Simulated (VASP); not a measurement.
# Zr3Si (Fm-3m) in VASP: further runs

Zr3Si is run at these levels: PBE; tasks: single point, relaxation of cell and atoms.

Everything below comes from runs of VASP 6.6.1. Logs are shortened: lines on timing, memory, paths and dates and some standing lists are left out, and cuts for length are marked.

## (1) The cell of the first run

Symmetry: Fm-3m, No. 225, cubic system. The conventional cell has a = 7.032 Å, b = 7.032 Å, c = 7.032 Å, α = 90.00°, β = 90.00°, γ = 90.00°. Within 4.0 Å of Zr (site symmetry -43m) lie 10 Zr at 3.05 to 3.52 Å and 4 Si at 3.05 Å. Within 4.0 Å of Zr (site symmetry m-3m) lie 8 Zr at 3.05 Å and 6 Si at 3.52 Å. Within 4.0 Å of Si (site symmetry m-3m) lie 14 Zr at 3.05 to 3.52 Å.

The cell was generated, and may not be a known phase.

## (2) Single point, PBE

File INCAR:

```
SYSTEM = Zr3Si
PREC = Accurate ; ENCUT = 500
EDIFF = 1E-6 ; ISMEAR = 0
SIGMA = 0.1 ; LREAL = .False.
LASPH = .True. ; NELM = 120
ALGO = Normal ; ISIF = 2
LWAVE = .False. ; LCHARG = .True.
GGA = PE ; LELF = .True.
LVHAR = .True. ; NBANDS = 28
GGA_COMPAT = .False.
```

File KPOINTS:

```
regular mesh
0
Gamma
  4 4 4
  0 0 0
```

File POSCAR:

```
Zr3Si
1.0
    0.0000000000      3.5162451700      3.5162451700
    3.5162451700      0.0000000000      3.5162451700
    3.5162451700      3.5162451700      0.0000000000
Zr Si
3 1
Direct
    0.2500000000      0.2500000000      0.2500000000
    0.7500000000      0.7500000000      0.7500000000
    0.5000000000      0.5000000000      0.5000000000
    0.0000000000      0.0000000000      0.0000000000
```

Potentials or basis: VASP PAW PBE potentials, release 64 (Zr_sv, Si).

On the command line:

```sh
cat potpaw_PBE.64/Zr_sv/POTCAR potpaw_PBE.64/Si/POTCAR > POTCAR
mpirun -np 1 vasp_std > vasp.out
```

OUTCAR:

```text
SYSTEM = Zr3Si
   PREC = Accurate
   ENCUT = 500
   EDIFF = 1E-6
   ISMEAR = 0
   LREAL = .False.
   LASPH = .True.
   NELM = 120
   ISIF = 2
   GGA = PE

 ion  position               nearest neighbor table
   1  0.250  0.250  0.250-   4 3.05   4 3.05   4 3.05   3 3.05   4 3.05   3 3.05   3 3.05   3 3.05
                             2 3.52   2 3.52   2 3.52   2 3.52   2 3.52   2 3.52
   2  0.750  0.750  0.750-   3 3.05   3 3.05   3 3.05   3 3.05   4 3.05   4 3.05   4 3.05   4 3.05
                             1 3.52   1 3.52   1 3.52   1 3.52   1 3.52   1 3.52
   3  0.500  0.500  0.500-   1 3.05   1 3.05   1 3.05   1 3.05   2 3.05   2 3.05   2 3.05   2 3.05
                             4 3.52   4 3.52   4 3.52   4 3.52   4 3.52   4 3.52
   4  0.000  0.000  0.000-   2 3.05   2 3.05   2 3.05   1 3.05   2 3.05   1 3.05   1 3.05   1 3.05
                             3 3.52   3 3.52   3 3.52   3 3.52   3 3.52   3 3.52

  LATTYP: Found a face centered cubic cell.
 ALAT       =     7.0324903400

  Lattice vectors:

 A1 = (   0.0000000000,   3.5162451700,   3.5162451700)
 A2 = (   3.5162451700,   0.0000000000,   3.5162451700)
 A3 = (   3.5162451700,   3.5162451700,   0.0000000000)

Analysis of symmetry for initial positions (statically):
=====================================================================
 Subroutine PRICEL returns:
 Original cell was already a primitive cell.

 Routine SETGRP: Setting up the symmetry group for a
 face centered cubic supercell.

 Subroutine GETGRP returns: Found 48 space group operations
 (whereof 48 operations were pure point group operations)
 out of a pool of 48 trial point group operations.

The static configuration has the point symmetry O_h .

Analysis of symmetry for dynamics (positions and initial velocities):
=====================================================================
 Subroutine PRICEL returns:
 Original cell was already a primitive cell.

 Routine SETGRP: Setting up the symmetry group for a
 face centered cubic supercell.

 Subroutine GETGRP returns: Found 48 space group operations
 (whereof 48 operations were pure point group operations)
 out of a pool of 48 trial point group operations.

The dynamic configuration has the point symmetry O_h .

 Subroutine INISYM returns: Found 48 space group operations
 (whereof 48 operations are pure point group operations),
 and found     1 'primitive' translations

----------------------------------------------------------------------------------------

                                     Primitive cell

  volume of cell :      86.9496

  direct lattice vectors                    reciprocal lattice vectors
     0.000000000  3.516245170  3.516245170    -0.142197138  0.142197138  0.142197138
     3.516245170  0.000000000  3.516245170     0.142197138 -0.142197138  0.142197138
     3.516245170  3.516245170  0.000000000     0.142197138  0.142197138 -0.142197138

  length of vectors
     4.972721608  4.972721608  4.972721608     0.246292668  0.246292668  0.246292668

  position of ions in fractional coordinates (direct lattice)
     0.250000000  0.250000000  0.250000000
     0.750000000  0.750000000  0.750000000
     0.500000000  0.500000000  0.500000000
     0.000000000  0.000000000  0.000000000

  ion indices of the primitive-cell ions
   primitive index   ion index
                 1           1
                 2           2
                 3           3
                 4           4

----------------------------------------------------------------------------------------

 KPOINTS: regular mesh

Automatic generation of k-mesh.
 Grid dimensions read from file:
 generate k-points for:    4    4    4

 Generating k-lattice:

  Cartesian coordinates                     Fractional coordinates (reciprocal lattice)
    -0.035549285  0.035549285  0.035549285     0.250000000  0.000000000  0.000000000
     0.035549285 -0.035549285  0.035549285     0.000000000  0.250000000  0.000000000
     0.035549285  0.035549285 -0.035549285     0.000000000  0.000000000  0.250000000

  Length of vectors
     0.061573167  0.061573167  0.061573167

  Shift w.r.t. Gamma in fractional coordinates (k-lattice)
     0.000000000  0.000000000  0.000000000

 Subroutine IBZKPT returns following result:
 ===========================================

 Found      8 irreducible k-points:

 Following reciprocal coordinates:
            Coordinates               Weight
  0.000000  0.000000  0.000000      1.000000
  0.250000  0.000000  0.000000      8.000000
  0.500000  0.000000  0.000000      4.000000
  0.250000  0.250000  0.000000      6.000000
  0.500000  0.250000  0.000000     24.000000
 -0.250000  0.250000  0.000000     12.000000
  0.500000  0.500000  0.000000      3.000000
 -0.250000  0.500000  0.250000      6.000000
   k-points           NKPTS =      8   k-points in BZ     NKDIM =      8   number of bands    NBANDS=     28
   number of dos      NEDOS =    301   number of ions     NIONS =      4
[... 49 lines left out ...]
  energy-cutoff  :      500.00
  volume of cell :       86.95
 maximum number of plane-waves:      2229
   NGX = 19   NGY = 19   NGZ = 19

 number of electron      39.9999999 magnetization

 Free energy of the ion-electron system (eV)
  ---------------------------------------------------
  ext. energy  EPLUGINS =         0.00000000
  ---------------------------------------------------
  free energy    TOTEN  =       -31.42310956 eV

  energy without entropy =      -31.37227423  energy(sigma->0) =      -31.39769190

 E-fermi :   8.6428     XC(G=0): -10.9580

 val. band max:        8.5925892804   @ k =   0.5000   0.2500   0.0000
 cond. band min:       8.6553557411   @ k =   0.5000   0.0000   0.0000
 fundamental gap:      0.0627664608
 Fermi energy:         8.6427973680

 k-point     1 :       0.0000    0.0000    0.0000
  band No.  band energies     occupation
      1     -40.0773      2.00000
      2     -40.0047      2.00000
      3     -39.5357      2.00000
      4     -18.1754      2.00000
      5     -18.1754      2.00000
      6     -18.1754      2.00000
[... 20 lines left out ...]
     27      12.6619      0.00000
     28      12.7451      0.00000

 k-point     2 :       0.2500    0.0000    0.0000
  band No.  band energies     occupation
      1     -40.0611      2.00000
      2     -40.0114      2.00000
      3     -39.5459      2.00000
      4     -18.2694      2.00000
      5     -18.2478      2.00000
      6     -18.2478      2.00000
[... 20 lines left out ...]
     27      12.3037      0.00000
     28      12.4919      0.00000

 k-point     3 :       0.5000    0.0000    0.0000
  band No.  band energies     occupation
      1     -40.0347      2.00000
      2     -40.0276      2.00000
      3     -39.5567      2.00000
      4     -18.2836      2.00000
      5     -18.2836      2.00000
      6     -18.2337      2.00000
[... 20 lines left out ...]
     27      11.7453      0.00000
     28      12.2050      0.00000

 k-point     4 :       0.2500    0.2500    0.0000
  band No.  band energies     occupation
      1     -40.0569      2.00000
      2     -40.0122      2.00000
      3     -39.5495      2.00000
      4     -18.3384      2.00000
      5     -18.3384      2.00000
      6     -18.1900      2.00000
[... 20 lines left out ...]
     27      11.9704      0.00000
     28      12.8603      0.00000

 k-point     5 :       0.5000    0.2500    0.0000
  band No.  band energies     occupation
      1     -40.0362      2.00000
      2     -40.0224      2.00000
      3     -39.5607      2.00000
      4     -18.3651      2.00000
      5     -18.3584      2.00000
      6     -18.2170      2.00000
[... 20 lines left out ...]
     27      11.9499      0.00000
     28      12.2928      0.00000

 k-point     6 :      -0.2500    0.2500    0.0000
  band No.  band energies     occupation
      1     -40.0424      2.00000
      2     -40.0198      2.00000
      3     -39.5568      2.00000
      4     -18.3335      2.00000
      5     -18.2931      2.00000
      6     -18.2503      2.00000
[... 20 lines left out ...]
     27      12.5270      0.00000
     28      12.6720      0.00000

 k-point     7 :       0.5000    0.5000    0.0000
  band No.  band energies     occupation
      1     -40.0352      2.00000
      2     -40.0196      2.00000
      3     -39.5646      2.00000
      4     -18.4215      2.00000
      5     -18.4215      2.00000
      6     -18.2272      2.00000
[... 20 lines left out ...]
     27      12.1114      0.00000
     28      12.5525      0.00000

 k-point     8 :      -0.2500    0.5000    0.2500
  band No.  band energies     occupation
      1     -40.0274      2.00000
      2     -40.0274      2.00000
      3     -39.5646      2.00000
      4     -18.4353      2.00000
      5     -18.2421      2.00000
      6     -18.2421      2.00000
[... 20 lines left out ...]
     27      11.3208      0.00000
     28      11.3695      0.00000

------------------------ aborting loop because EDIFF is reached ----------------------------------------

  FORCE on cell =-STRESS in cart. coord.  units (eV):
  Direction    XX          YY          ZZ          XY          YZ          ZX
  --------------------------------------------------------------------------------------
  -------------------------------------------------------------------------------------
  Total       -4.2974555     -4.2974555     -4.2974555      0.0000000      0.0000000      0.0000000
  in kB      -79.1871167    -79.1871167    -79.1871167      0.0000000      0.0000000      0.0000000
  external PRESSURE =     -79.1871167 kB  Pullay stress =       0.0000000 kB

 VOLUME and BASIS-vectors are now :
 -----------------------------------------------------------------------------
  energy-cutoff  :      500.00
  volume of cell :       86.95
      direct lattice vectors                 reciprocal lattice vectors
     0.000000000  3.516245170  3.516245170    -0.142197138  0.142197138  0.142197138
     3.516245170  0.000000000  3.516245170     0.142197138 -0.142197138  0.142197138
     3.516245170  3.516245170  0.000000000     0.142197138  0.142197138 -0.142197138

 POSITION                                       TOTAL-FORCE (eV/Angst)
 -----------------------------------------------------------------------------------
      1.75812      1.75812      1.75812        -0.000000     -0.000000     -0.000000
      5.27437      5.27437      5.27437         0.000000      0.000000      0.000000
      3.51625      3.51625      3.51625         0.000000      0.000000     -0.000000
      0.00000      0.00000      0.00000         0.000000      0.000000     -0.000000
 -----------------------------------------------------------------------------------
    total drift:                                0.000000      0.000000      0.000000

  FREE ENERGIE OF THE ION-ELECTRON SYSTEM (eV)
  ---------------------------------------------------
  free  energy   TOTEN  =       -31.4231095572 eV

  energy  without entropy=      -31.3722742332  energy(sigma->0) =      -31.39769190
```

Run time: 38 s. Hardware: 1 thread of Intel Xeon (Emerald Rapids), shared host; peak memory 0.2 GiB.

Results:

```yaml
Free_energy: -31.4231 eV
Pressure: -7.9 GPa
Band_gap_on_the_k_mesh: zero (bands 20 and 21 overlap by 0.43 eV)
```

Levels at points of the mesh, in eV from the Fermi level:
```csv
k point,band 17,band 18,band 19,band 20,band 21,band 22,band 23,band 24
"(0.00, 0.00, 0.00)",-2.12,-2.12,0.03,0.08,0.08,0.08,2.81,2.81
"(0.50, 0.00, 0.00)",-0.71,-0.55,-0.55,0.01,0.01,0.50,1.04,1.04
"(0.50, 0.50, 0.00)",-1.64,-1.64,-0.45,-0.35,-0.35,1.05,1.57,1.57
```

Caveat: the k points lie up to 0.39 Å⁻¹ apart.

## (3) Single point, PBE

This run uses another cell than the first one, of 19.95 Å³/atom.

File INCAR:

```
PREC = Accurate
ENCUT = 500
EDIFF = 1E-6
ISMEAR = 0
SIGMA = 0.1
LREAL = F
LASPH = T
NELM = 120
ALGO = Normal
ISIF = 2
LWAVE = F
LCHARG = F
GGA = PE
NBANDS = 28
GGA_COMPAT = F
```

File KPOINTS:

```
regular mesh
0
Gamma
  4 4 4
```

File POSCAR:

```
Zr3Si
1.0
    0.0000000000      3.4172329846      3.4172329846
    3.4172329846      0.0000000000      3.4172329846
    3.4172329846      3.4172329846      0.0000000000
Zr Si
3 1
Direct
    0.2500000000      0.2500000000      0.2500000000
    0.7500000000      0.7500000000      0.7500000000
    0.5000000000      0.5000000000      0.5000000000
    0.0000000000      0.0000000000      0.0000000000
```

Potentials or basis: VASP PAW PBE potentials, release 64 (Zr_sv, Si).

On the command line:

```sh
cat potpaw_PBE.64/Zr_sv/POTCAR potpaw_PBE.64/Si/POTCAR > POTCAR
mpirun -np 1 vasp_std > vasp.out
```

Run time: 16 s. Hardware: 1 thread of Intel Xeon 8481C, shared host; peak memory 0.2 GiB.

It converged, with:

```
Free energy            : -31.6121 eV
Pressure               : 0.0 GPa
Band gap on the k mesh : zero (bands 20 and 21 overlap by 0.59 eV)
```

Levels at points of the mesh, in eV from the Fermi level:
```tsv
k point	band 16	band 17	band 18	band 19	band 20	band 21	band 22	band 23	band 24	band 25
(0.00, 0.00, 0.00)	-2.86	-2.45	-2.45	0.12	0.12	0.12	0.54	3.04	3.04	3.04
(0.50, 0.00, 0.00)	-3.05	-0.78	-0.65	-0.65	0.03	0.03	0.67	1.07	1.07	3.16
(0.50, 0.50, 0.00)	-1.97	-1.71	-1.71	-0.60	-0.46	-0.46	0.94	1.81	1.81	2.38
```

Caveat: the k points lie up to 0.40 Å⁻¹ apart, too coarse for converged energies and pressures of a metal.

## (4) Relaxation of cell and atoms, PBE

File INCAR:

```
  PREC = Accurate
  ENCUT = 500
  EDIFF = 1E-7
  ISMEAR = 0
  SIGMA = 0.1
  LREAL = False
  LASPH = True
  NELM = 120
  ALGO = Normal
  ISIF = 3
  LWAVE = False
  LCHARG = False
  GGA = PE
  IBRION = 2
  NSW = 90
  EDIFFG = -0.04
  GGA_COMPAT = False
  NELMIN = 4
```

File KPOINTS:

```
Automatic mesh
0
Gamma
  4 4 4
```

File POSCAR:

```
Zr3Si
1.0
    0.0000000000      3.5162451700      3.5162451700
    3.5162451700      0.0000000000      3.5162451700
    3.5162451700      3.5162451700      0.0000000000
Zr Si
3 1
Direct
    0.2500000000      0.2500000000      0.2500000000
    0.7500000000      0.7500000000      0.7500000000
    0.5000000000      0.5000000000      0.5000000000
    0.0000000000      0.0000000000      0.0000000000
```

On the command line:

```sh
cat potpaw_PBE.64/Zr_sv/POTCAR potpaw_PBE.64/Si/POTCAR > POTCAR
mpirun -np 1 vasp_std > vasp.out
```

Run time: 63 s. Hardware: 1 thread of Intel Xeon 8481C, shared host; peak memory 0.21 GiB.

It converged, with:

```yaml
Free_energy: -31.6150 eV
Relaxed_volume: 19.97 Å³/atom
Relaxed_cell: a = 4.834 Å, b = 4.834 Å, c = 4.834 Å, α = 60.00°, β = 60.00°, γ = 60.00°
Space_group_after_relaxing_to_0.1_Å: Fm-3m (No. 225)
Energy_gained_by_relaxing: 48.0 meV/atom
Ionic_steps: 3
Pressure_after_relaxing: -0.1 GPa
Band_gap_on_the_k_mesh: zero (bands 20 and 21 overlap by 0.58 eV)
```

The path:
```
step  energy change (eV)  largest force (eV/Å)  pressure (GPa)  volume (Å³)
   1              0.0000                0.0000           -7.92        86.95
   2             -0.0327                0.0000            9.54        74.12
   3             -0.1919                0.0000           -0.08        79.86
```

Final structure:
```
Zr Si
1.0
     0.00000    3.41797    3.41797
     3.41797    0.00000    3.41797
     3.41797    3.41797    0.00000
Zr Si
3 1
Cartesian
  1.7090 1.7090 1.7090
  5.1270 5.1270 5.1270
  3.4180 3.4180 3.4180
  0.0000 0.0000 0.0000
```

Levels at points of the mesh, in eV from the Fermi level:
| k point | band 16 | band 17 | band 18 | band 19 | band 20 | band 21 | band 22 | band 23 | band 24 |
| --- | --- | --- | --- | --- | --- | --- | --- | --- | --- |
| (0.00, 0.00, 0.00) | -2.86 | -2.45 | -2.45 | 0.12 | 0.12 | 0.12 | 0.54 | 3.04 | 3.04 |
| (0.50, 0.00, 0.00) | -3.05 | -0.78 | -0.65 | -0.65 | 0.03 | 0.03 | 0.67 | 1.07 | 1.07 |
| (0.50, 0.50, 0.00) | -1.97 | -1.71 | -1.71 | -0.60 | -0.46 | -0.46 | 0.95 | 1.80 | 1.80 |

Caveat: the k points lie up to 0.40 Å⁻¹ apart in the final cell, too coarse for converged energies and pressures of a metal.

## (5) Single point, PBE, collinear spin

This run uses another cell than the first one, of 19.95 Å³/atom.

File INCAR:

```
PREC = Accurate
ENCUT = 500
EDIFF = 1E-6
ISMEAR = 0
SIGMA = 0.1
LREAL = F
LASPH = T
NELM = 200
ALGO = Normal
ISIF = 2
LWAVE = F
LCHARG = F
ISPIN = 2
MAGMOM = 1 1 1 0
LORBIT = 11
LMAXMIX = 4
GGA = PE
NBANDS = 32
GGA_COMPAT = F
```

KPOINTS is that of step 4.

File POSCAR:

```
Zr3Si
1.0
    0.0000000000      3.4172329846      3.4172329846
    3.4172329846      0.0000000000      3.4172329846
    3.4172329846      3.4172329846      0.0000000000
Zr Si
3 1
Direct
    0.2500000000      0.2500000000      0.2500000000
    0.7500000000      0.7500000000      0.7500000000
    0.5000000000      0.5000000000      0.5000000000
    0.0000000000      0.0000000000      0.0000000000
```

On the command line:

```sh
cat potpaw_PBE.64/Zr_sv/POTCAR potpaw_PBE.64/Si/POTCAR > POTCAR
mpirun -np 1 vasp_std > vasp.out
```

Run time: 43 s. Hardware: 1 thread of Intel Xeon 8481C, shared host; peak memory 0.24 GiB.

Results (log left out):

```yaml
Free_energy: -31.6398 eV
Pressure: 0.3 GPa
Net_moment: 1.62 μB per cell
Site_moments: Zr +0.22, +0.60 (each value once); Si -0.01 μB
Valence_electrons_inside_the_program's_atomic_spheres: Zr 9.89, 10.10 (each value once); Si 1.55
```

Levels at points of the mesh, in eV from the Fermi level:
Spin up:
```
           k point  band 19  band 20  band 21  band 22  band 23  band 24
(0.00, 0.00, 0.00)    -0.24    -0.24    -0.24     0.33     2.91     2.91
(0.50, 0.00, 0.00)    -0.95    -0.15    -0.15     0.48     0.90     0.90
(0.50, 0.50, 0.00)    -0.78    -0.78    -0.76     0.73     1.57     1.57
```
Spin down:
```csv
k point,band 16,band 17,band 18,band 19,band 20,band 21,band 22,band 23
"(0.00, 0.00, 0.00)",-2.82,-2.36,-2.36,0.38,0.38,0.38,0.71,3.09
"(0.50, 0.00, 0.00)",-3.00,-0.56,-0.44,-0.44,0.13,0.13,0.79,1.16
"(0.50, 0.50, 0.00)",-1.78,-1.69,-1.69,-0.53,-0.25,-0.25,1.04,1.96
```

Caveat: the k points lie up to 0.40 Å⁻¹ apart.

## (6) The runs side by side

```tsv
task	spin	cell	gap on the mesh (eV)	pressure (GPa)
single point	off	a = 4.973 Å, angles 60.0°, 4 atoms	none	-7.9
single point	off	a = 4.833 Å, angles 60.0°, 4 atoms	none	0.0
relaxation of cell and atoms	off	relaxed from a = 4.973 Å, angles 60.0°, 4 atoms	none	-0.1
single point	collinear	a = 4.833 Å, angles 60.0°, 4 atoms	none	0.3
```

Alike in all rows: level PBE; potentials or basis VASP PAW PBE potentials, release 64 (Zr_sv, Si); k mesh 4 × 4 × 4; cutoff (eV) 500; smearing gaussian 0.1 eV.

Caveats: all runs use coarse meshes.

Absolute energies hang on the potentials; compare differences alone.

The gap in the log of VASP goes by the Fermi energy; the results here count the filled bands.